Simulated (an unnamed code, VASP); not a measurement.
One calculation of NbSiO4, two programs

```
CELL_PARAMETERS angstrom
3.38170 0.00000 0.00000
0.00000 3.38170 0.00000
0.00000 0.00000 4.88835
ATOMIC_POSITIONS crystal
Nb 0.00000 0.00000 0.50000
Si 0.50000 0.50000 0.00000
O 0.50000 0.00000 0.23764
O 0.50000 0.00000 0.76236
O 0.00000 0.50000 0.76236
O 0.00000 0.50000 0.23764
```

Change from the starting cell: species swapped into the CaSnF4 type (P4/mmm, No. 123).

Alike in both runs: functional PBE; k mesh 12 × 12 × 8; occupations gaussian, width 0.1 eV; no spin polarisation.

The unnamed code relaxed the structure, and its values are those at the end. VASP's run is a single point on that final structure, the one shown.

```csv
,VASP,unnamed code
version,VASP 6.6.1,unnamed code
potentials or method,"VASP PAW PBE potentials, release 64 (Nb_sv, Si, O)","scalar-relativistic, plane waves, PAW"
plane-wave cutoff (eV),520,420
valence electrons in the cell,41,41
```

|  | VASP | unnamed code | unnamed code less VASP |
| --- | --- | --- | --- |
| gap on the k mesh at the Fermi level (eV) | none | none | - |
| pressure (GPa) | -0.1 | 0.0 | +0.04 |
| rms of the force components (eV/Å) | 0.009 | 0.002 | -0.0070 |

A gap of «none» marks a metal or a gap that the smearing closes. The functional is the same, so the differences come from potentials, cutoffs and numerics.

How long it took:

- unnamed code: 122 s of wall time on 1 thread of an Intel Xeon at 2.5 GHz (Skylake/Cascade Lake), started by `dft run input.yaml --threads 1 --pin off --max-ram 2560MiB --backend cpu --events-out ev --progress --plain --runs-dir out`.

Each time is that of a single run on a shared host, so it is rough. The unnamed code's time covers its whole relaxation, of 5 steps. The unnamed code was a development build.
